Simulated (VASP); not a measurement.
# CdTe in VASP: further runs

Aim: see how the results for CdTe move with the level of theory and the settings. Levels: RPBE+D3(BJ), TPSS, PBE. Tasks: single point.

Everything below comes from runs of VASP 6.6.1. Logs are shortened: lines on timing, memory, paths and dates and some standing lists are left out, and cuts for length are marked.

## 1. The cell of the first run

The structure is cubic, space group F-43m (No. 216). The conventional cell has a = 6.716 Å, b = 6.716 Å, c = 6.716 Å, α = 90.00°, β = 90.00°, γ = 90.00°. Te (site symmetry -43m) has 4 Cd at 2.91 Å within 3.8 Å. Within 3.8 Å of Cd (site symmetry -43m) lie 4 Te at 2.91 Å.

## 2. Single point, RPBE+D3(BJ), non-collinear spin, typed start (37.86 Å³/atom)

Input file INCAR:

```
PREC = Accurate ; ENCUT = 520
EDIFF = 1E-7 ; ISMEAR = 0
SIGMA = 0.1 ; LREAL = False
LASPH = True ; NELM = 150
ALGO = Normal ; ISIF = 2
LWAVE = False ; LCHARG = True
LNONCOLLINEAR = True ; MAGMOM = 0.08 0.441 0.104 0 0 0
LORBIT = 11 ; GGA = RP
IVDW = 12 ; LVHAR = True
NBANDS = 30
```

Input file KPOINTS:

```
regular mesh
0
Gamma
  5 5 5
```

Input file POSCAR:

```
CdTe
1.0
    0.0000000000      3.3578450179      3.3578450179
    3.3578450179      0.0000000000      3.3578450179
    3.3578450179      3.3578450179      0.0000000000
Te Cd
1 1
Direct
    0.7500000000      0.7500000000      0.7500000000
    0.0000000000      0.0000000000      0.0000000000
```

Potentials or basis: VASP PAW PBE potentials, release 64 (Te, Cd).

On the command line:

```console
$ cat potpaw_PBE.64/Te/POTCAR potpaw_PBE.64/Cd/POTCAR > POTCAR
$ mpirun -np 1 vasp_ncl > vasp.out
```

OUTCAR:

```text
PREC = Accurate
   ENCUT = 520
   EDIFF = 1E-7
   ISMEAR = 0
   LREAL = False
   LASPH = True
   NELM = 150
   ISIF = 2
   LNONCOLLINEAR = True
   LORBIT = 11
   GGA = RP
   IVDW = 12
 IVDW          = 12

 ion  position               nearest neighbor table
   1  0.750  0.750  0.750-   2 2.91   2 2.91   2 2.91   2 2.91
   2  0.000  0.000  0.000-   1 2.91   1 2.91   1 2.91   1 2.91

  LATTYP: Found a face centered cubic cell.
 ALAT       =     6.7156900358

  Lattice vectors:

 A1 = (   0.0000000000,   3.3578450179,   3.3578450179)
 A2 = (   3.3578450179,   0.0000000000,   3.3578450179)
 A3 = (   3.3578450179,   3.3578450179,   0.0000000000)

Analysis of symmetry for initial positions (statically):
=====================================================================
 Subroutine PRICEL returns:
 Original cell was already a primitive cell.

 Routine SETGRP: Setting up the symmetry group for a
 face centered cubic supercell.

 Subroutine GETGRP returns: Found 24 space group operations
 (whereof 24 operations were pure point group operations)
 out of a pool of 48 trial point group operations.

The static configuration has the point symmetry T_d .

Analysis of symmetry for dynamics (positions and initial velocities):
=====================================================================
 Subroutine PRICEL returns:
 Original cell was already a primitive cell.

 Routine SETGRP: Setting up the symmetry group for a
 face centered cubic supercell.

 Subroutine GETGRP returns: Found 24 space group operations
 (whereof 24 operations were pure point group operations)
 out of a pool of 48 trial point group operations.

The dynamic configuration has the point symmetry T_d .

Analysis of structural, dynamic, and magnetic symmetry:
=====================================================================
 Subroutine PRICEL returns:
 Original cell was already a primitive cell.

 Routine SETGRP: Setting up the symmetry group for a
 face centered cubic supercell.

 Subroutine GETGRP returns: Found  1 space group operations
 (whereof  1 operations were pure point group operations)
 out of a pool of 48 trial point group operations.

The overall configuration has the point symmetry C_1 .

 Subroutine INISYM returns: Found  1 space group operations
 (whereof  1 operations are pure point group operations),
 and found     1 'primitive' translations

[... 120 lines left out ...]
   LHFCALC =     F    Hartree Fock is set to
   AEXX    =    0.0000 exact exchange contribution
   IVDW    =    12    specifies the selected vdW correction
   LEPSILON=     F    determine dielectric tensor
   LRPA    =     F    only Hartree local field effects (RPA)
 Gauss-broadening in eV      SIGMA  =   0.10
  energy-cutoff  :      520.00
  volume of cell :       75.72
 maximum number of plane-waves:      4170
   NGX = 17   NGY = 17   NGZ = 17

 number of electron      17.9999995 magnetization      -0.0000181     -0.0000996     -0.0000235

 number of electron      17.9999995 magnetization       0.0000004      0.0000021      0.0000005

 Free energy of the ion-electron system (eV)
  ---------------------------------------------------
  ext. energy  EPLUGINS =         0.00000000
  ---------------------------------------------------
  free energy    TOTEN  =        -4.17981802 eV

  energy without entropy =       -4.17981782  energy(sigma->0) =       -4.17981792

 E-fermi :   1.8755     XC(G=0):  -7.8753

 val. band max:        1.5677387866   @ k =   0.0000   0.0000   0.0000
 cond. band min:       2.1657979661   @ k =   0.0000   0.0000   0.0000
 fundamental gap:      0.5980591794
 Fermi energy:         1.8755091537

 k-point     1 :       0.0000    0.0000    0.0000
  band No.  band energies     occupation
      1      -9.0058      1.00000
      2      -9.0058      1.00000
      3      -6.4322      1.00000
      4      -6.4322      1.00000
      5      -6.4322      1.00000
      6      -6.4322      1.00000
[... 781 lines left out ...]
     29      11.6528      0.00000
     30      11.6539      0.00000

 [... further k-points ...]

------------------------ aborting loop because EDIFF is reached ----------------------------------------

 Edisp (eV)   -2.57637

 E8    (eV) :    -1.6721

  FORCE on cell =-STRESS in cart. coord.  units (eV):
  Direction    XX          YY          ZZ          XY          YZ          ZX
  --------------------------------------------------------------------------------------
  -------------------------------------------------------------------------------------
  Total      -3.26598    -3.26598    -3.26598     0.00001     0.00001     0.00001
  in kB     -69.10534   -69.10534   -69.10534     0.00025     0.00025     0.00025
  external pressure =      -69.11 kB  Pullay stress =        0.00 kB

 VOLUME and BASIS-vectors are now :
 -----------------------------------------------------------------------------
  energy-cutoff  :      520.00
  volume of cell :       75.72
      direct lattice vectors                 reciprocal lattice vectors
     0.000000000  3.357845018  3.357845018    -0.148905026  0.148905026  0.148905026
     3.357845018  0.000000000  3.357845018     0.148905026 -0.148905026  0.148905026
     3.357845018  3.357845018  0.000000000     0.148905026  0.148905026 -0.148905026

 POSITION                                       TOTAL-FORCE (eV/Angst)
 -----------------------------------------------------------------------------------
      5.03677      5.03677      5.03677        -0.000006     -0.000006     -0.000006
      0.00000      0.00000      0.00000         0.000006      0.000006      0.000006
 -----------------------------------------------------------------------------------
    total drift:                                0.000004      0.000004      0.000004

  FREE ENERGIE OF THE ION-ELECTRON SYSTEM (eV)
  ---------------------------------------------------
  free  energy   TOTEN  =        -6.7561853712 eV

  energy  without entropy=       -6.7561851682  energy(sigma->0) =       -6.75618527

 total charge

# of ion       s       p       d       tot
------------------------------------------
    1        1.349   2.033   0.015   3.398
    2        0.450   0.259   9.541  10.250
--------------------------------------------------
tot          1.799   2.293   9.556  13.648

 magnetization (x)

# of ion       s       p       d       tot
------------------------------------------
    1        0.000   0.000  -0.000   0.000
    2       -0.000  -0.000   0.000  -0.000
--------------------------------------------------
tot         -0.000   0.000   0.000   0.000

 magnetization (y)

# of ion       s       p       d       tot
------------------------------------------
    1        0.000   0.000  -0.000   0.000
    2       -0.000  -0.000   0.000  -0.000
--------------------------------------------------
tot         -0.000   0.000   0.000   0.000

 magnetization (z)

# of ion       s       p       d       tot
------------------------------------------
    1        0.000   0.000  -0.000   0.000
    2       -0.000  -0.000   0.000  -0.000
--------------------------------------------------
tot         -0.000   0.000   0.000   0.000
```

Wall time 6.9 min (1 thread of Intel Xeon 6975P-C (Granite Rapids), shared host); peak memory 0.68 GiB.

Results:

| Quantity | Value |
| --- | --- |
| Free energy | -6.7562 eV |
| Pressure | -6.9 GPa |
| Band gap on the k mesh | 0.60 eV |
| Net moment | 0.00 μB per cell |
| Valence electrons inside the program's atomic spheres | Te 3.40; Cd 10.25 |
| Dispersion energy per atom | -1.288 eV |

Levels at points of the mesh, in eV from the valence-band top:
| k point | band 14 | band 15 | band 16 | band 17 | band 18 | band 19 | band 20 | band 21 | band 22 | band 23 |
| --- | --- | --- | --- | --- | --- | --- | --- | --- | --- | --- |
| (0.00, 0.00, 0.00) | 0.00 | 0.00 | 0.00 | 0.00 | 0.00 | 0.60 | 0.60 | 4.72 | 4.72 | 4.72 |

Moments on the atoms (μB; x, y, z):
```
Te  0.00 0.00 0.00
Cd  0.00 0.00 0.00
```

Caveat: three body term missing; the cell stands under tension; the PAW data sets were made with another functional, which shifts forces and pressure a little; spin-orbit coupling is left out, which moves the levels of the heavy elements.

## 3. Single point, TPSS (last atom moved by 0.05 Å along z, cell strained by +1.5% along z)

Input file INCAR:

```
SYSTEM = CdTe
METAGGA = TPSS
ISMEAR = 0
SIGMA = 0.03
LWAVE = .False.
LCHARG = .False.
ISIF = 2
PREC = Accurate
LASPH = .True.
LREAL = .False.
ALGO = Normal
EDIFF = 1E-7
NELM = 120
GGA_COMPAT = .False.
ENCUT = 720
EFERMI = MIDGAP
LMIXTAU = .True.
KPAR = 2
NBANDS = 29
```

Input file KPOINTS:

```
Automatic mesh
0
Gamma
  12 12 12
  0 0 0
```

Input file POSCAR:

```
CdTe
1.0
    0.0000000000      3.2050000000      3.2530750000
    3.2050000000      0.0000000000      3.2530750000
    3.2050000000      3.2050000000      0.0000000000
Te Cd
1 1
Direct
    0.7500000000      0.7500000000      0.7500000000
    0.0078003100      0.0078003100     -0.0078003100
```

Potentials or basis: VASP PAW PBE potentials, release 64 (Te, Cd).

On the command line:

```console
$ cat potpaw_PBE.64/Te/POTCAR potpaw_PBE.64/Cd/POTCAR > POTCAR
$ mpirun -np 2 vasp_std > vasp.out
```

Run time: 41 min. Hardware: 2 MPI ranks of AMD EPYC 7R43 (Zen 3), shared host; peak memory 0.78 GiB.

It converged, with:

- Free energy: -20.8832 eV
- Pressure: 3.3 GPa
- Largest force: 0.250 eV/Å
- Band gap on the k mesh: 0.99 eV

Forces in eV/Å, atoms in the order of the input:
```
Te   0.000  0.000  0.250
Cd   0.000  0.000 -0.250
```

Stress tensor (GPa, compression positive):
```
 3.43 -0.89  0.00
-0.89  3.43  0.00
 0.00  0.00  3.17
```

Levels at points of the mesh, in eV from the valence-band top:
| k point | band 7 | band 8 | band 9 | band 10 | band 11 | band 12 |
| --- | --- | --- | --- | --- | --- | --- |
| (0.00, 0.00, 0.00) | -0.08 | -0.07 | 0.00 | 0.99 | 4.66 | 4.69 |
| (0.50, 0.00, 0.00) | -4.65 | -0.96 | -0.78 | 1.99 | 5.25 | 5.34 |
| (0.00, 0.00, 0.50) | -4.54 | -0.86 | -0.83 | 1.90 | 5.11 | 5.38 |
| (0.50, 0.50, 0.00) | -4.49 | -1.97 | -1.94 | 2.64 | 2.85 | 9.02 |
| (0.50, 0.00, 0.50) | -4.42 | -2.03 | -2.01 | 2.62 | 2.69 | 9.13 |

Caveat: the cell differs from its parent crystal (last atom moved by 0.05 Å along z, cell strained by +1.5% along z); the cell stands under pressure; the PAW data sets were made with another functional, which shifts forces and pressure a little; spin-orbit coupling is left out, which moves the levels of the heavy elements.

## 4. Single point, PBE (atoms moved at random)

Input file INCAR:

```
SYSTEM = CdTe
PREC = Accurate
ENCUT = 450
EDIFF = 1E-7
ISMEAR = 0
SIGMA = 0.02
LREAL = .False.
LASPH = .True.
ALGO = Normal
NELM = 100
ISIF = 2
LWAVE = .False.
LCHARG = .False.
```

Input file KPOINTS:

```
k-points
0
Gamma
  6 6 6
```

Input file POSCAR:

```
CdTe
1.0
    0.0000000000      3.2050000000      3.2050000000
    3.2050000000      0.0000000000      3.2050000000
    3.2050000000      3.2050000000      0.0000000000
Te Cd
1 1
Direct
    0.7529420000      0.7511910000      0.7483340000
   -0.0026720000     -0.0025400000     -0.0028320000
```

Potentials or basis: VASP PAW PBE potentials, release 64 (Te, Cd).

On the command line:

```console
$ cat potpaw_PBE.64/Te/POTCAR potpaw_PBE.64/Cd/POTCAR > POTCAR
$ mpirun -np 1 vasp_std > vasp.out
```

OUTCAR:

```text
SYSTEM = CdTe
   PREC = Accurate
   ENCUT = 450
   EDIFF = 1E-7
   ISMEAR = 0
   LREAL = .False.
   LASPH = .True.
   NELM = 100
   ISIF = 2

 Found    112 irreducible k-points:

 Following reciprocal coordinates:
            Coordinates               Weight
  0.000000  0.000000  0.000000      1.000000
  0.166667  0.000000  0.000000      2.000000
  0.000000  0.166667  0.000000      2.000000
  0.000000  0.000000  0.166667      2.000000
  0.166667  0.166667  0.166667      2.000000
  0.333333  0.000000  0.000000      2.000000
   k-points           NKPTS =    112   k-points in BZ     NKDIM =    112   number of bands    NBANDS=     13
   number of dos      NEDOS =    301   number of ions     NIONS =      2
   total plane-waves  NPLWV =  32768
   dimension x,y,z NGX =    32 NGY =   32 NGZ =   32
   dimension x,y,z NGXF=    64 NGYF=   64 NGZF=   64
   ions per type =               1   1
   NGX,Y,Z   is equivalent  to a cutoff of  11.74, 11.74, 11.74 a.u.
   NGXF,Y,Z  is equivalent  to a cutoff of  23.47, 23.47, 23.47 a.u.
 SYSTEM =  CdTe
   PREC   = accura    normal or accurate (medium, high low for compatibility)
   ISTART =      0    job   : 0-new  1-cont  2-samecut
   ICHARG =      2    charge: 1-file 2-atom 10-const
   ISPIN  =      1    spin polarized calculation?
   LNONCOLLINEAR =      F non collinear calculations
   LSORBIT =      F    spin-orbit coupling
   LASPH  =      T    aspherical Exc in radial PAW
[... 75 lines left out ...]
     11       7.2127      0.00000
     12       7.2220      0.00000
     13       7.2686      0.00000
[... 66 lines left out ...]
  band No.  band energies     occupation
      1      -8.3931      2.00000
      2      -5.7169      2.00000
      3      -5.7004      2.00000
      4      -5.4676      2.00000
      5      -5.4620      2.00000
      6      -5.3579      2.00000
      7      -1.0264      2.00000
      8       1.9706      2.00000
      9       2.0521      2.00000
     10       4.5981      0.00000
     11       7.7887      0.00000
     12       7.9294      0.00000
     13       9.0104      0.00000

 [... further k-points ...]

------------------------ aborting loop because EDIFF is reached ----------------------------------------

  FORCE on cell =-STRESS in cart. coord.  units (eV):
  Direction    XX          YY          ZZ          XY          YZ          ZX
  --------------------------------------------------------------------------------------
  -------------------------------------------------------------------------------------
  Total        1.7859619      1.7838874      1.7800298      0.2443210      0.1369444      0.1815141
  in kB       43.4578946     43.4074143     43.3135490      5.9450732      3.3322752      4.4167917
  external PRESSURE =      43.3929526 kB  Pullay stress =       0.0000000 kB

 VOLUME and BASIS-vectors are now :
 -----------------------------------------------------------------------------
  energy-cutoff  :      450.00
  volume of cell :       65.84
      direct lattice vectors                 reciprocal lattice vectors
     0.000000000  3.205000000  3.205000000    -0.156006240  0.156006240  0.156006240
     3.205000000  0.000000000  3.205000000     0.156006240 -0.156006240  0.156006240
     3.205000000  3.205000000  0.000000000     0.156006240  0.156006240 -0.156006240

 POSITION                                       TOTAL-FORCE (eV/Angst)
 -----------------------------------------------------------------------------------
      4.80598      4.81159      4.82075        -0.095353     -0.124231     -0.165528
      6.39278      6.39236      6.39330         0.095353      0.124231      0.165528
 -----------------------------------------------------------------------------------
    total drift:                                0.000077      0.000062      0.000042

  FREE ENERGIE OF THE ION-ELECTRON SYSTEM (eV)
  ---------------------------------------------------
  free  energy   TOTEN  =        -4.7160196839 eV

  energy  without entropy=       -4.7160196839  energy(sigma->0) =       -4.71601968
```

stdout:

```text
POSCAR found type information on POSCAR TeCd
 POSCAR found :  2 types and       2 ions
 scaLAPACK will be used
 LDA part: xc-table for (Slater+PW92), standard interpolation
 POSCAR, INCAR and KPOINTS ok, starting setup
 FFT: planning ... GRIDC
 FFT: planning ... GRID_SOFT
 FFT: planning ... GRID
 WAVECAR not read
 entering main loop
```

It took 75 s on 1 thread of Intel Xeon Platinum 8488C (Sapphire Rapids), shared host; peak memory 0.23 GiB.

What came out:

```yaml
Free_energy: -4.7160 eV
Pressure: 4.3 GPa
Largest_force: 0.228 eV/Å
Band_gap_on_the_k_mesh: 0.85 eV
```

Forces on the atoms (eV/Å):
```
Te  -0.095 -0.124 -0.166
Cd   0.095  0.124  0.166
```

Stress tensor (GPa, compression positive):
```
4.35 0.59 0.44
0.59 4.34 0.33
0.44 0.33 4.33
```

Levels at points of the mesh, in eV from the valence-band top:
```
           k point  band 5  band 6  band 7  band 8  band 9  band 10  band 11  band 12  band 13
(0.00, 0.00, 0.00)   -8.15   -8.15   -0.06   -0.01    0.00     0.85     4.53     4.54     4.59
(0.50, 0.00, 0.00)   -8.14   -7.77   -4.60   -0.89   -0.80     1.80     5.05     5.21     7.06
(0.00, 0.50, 0.00)   -8.14   -7.77   -4.62   -0.89   -0.79     1.81     5.05     5.22     7.06
(0.00, 0.00, 0.50)   -8.14   -7.77   -4.63   -0.90   -0.79     1.82     5.05     5.23     7.07
(0.50, 0.50, 0.50)   -8.14   -7.78   -4.72   -0.87   -0.85     1.88     5.15     5.20     7.11
(0.50, 0.50, 0.00)   -8.12   -7.62   -4.50   -2.01   -1.99     2.49     2.65     9.00     9.23
(0.00, 0.50, 0.50)   -8.12   -7.62   -4.50   -2.01   -2.00     2.50     2.64     9.00     9.25
(0.50, 0.00, 0.50)   -8.12   -7.62   -4.50   -2.01   -2.00     2.50     2.64     9.00     9.24
```

Caveat: the cell differs from its parent crystal (atoms moved at random); the cell stands under pressure; spin-orbit coupling is left out, which moves the levels of the heavy elements.

## 5. Summary

| level | spin | cell | k mesh | cutoff (eV) | smearing | dipole correction | tolerance level | purpose | gap on the mesh (eV) | pressure (GPa) | largest force (eV/Å) |
| --- | --- | --- | --- | --- | --- | --- | --- | --- | --- | --- | --- |
| RPBE+D3(BJ) | non-collinear, typed start | a = 4.749 Å, angles 60.0°, 2 atoms, atomic positions A | 5 × 5 × 5 | 520 | gaussian 0.1 eV | no | - | - | 0.60 | -6.9 | - |
| TPSS | off | a = 4.567, b = 4.567, c = 4.533 Å, angles 60.2, 60.2, 59.5°, 2 atoms, atomic positions B | 12 × 12 × 12 | 720 | gaussian 0.03 eV | - | standard | energy | 0.99 | 3.3 | 0.25 |
| PBE | off | a = 4.533 Å, angles 60.0°, 2 atoms, atomic positions C | 6 × 6 × 6 | 450 | gaussian 0.02 eV | - | - | - | 0.85 | 4.3 | 0.23 |

Alike in all rows: task single point; potentials or basis VASP PAW PBE potentials, release 64 (Te, Cd).

Caveats: spin-orbit coupling is left out, which moves the levels of the heavy elements; the PAW data sets were made with another functional, which shifts forces and pressure a little (at least some runs); the cell stands under pressure (at least some runs); three body term missing (at least some runs); the cell stands under tension (at least some runs).

Absolute energies hang on the potentials; compare differences alone.
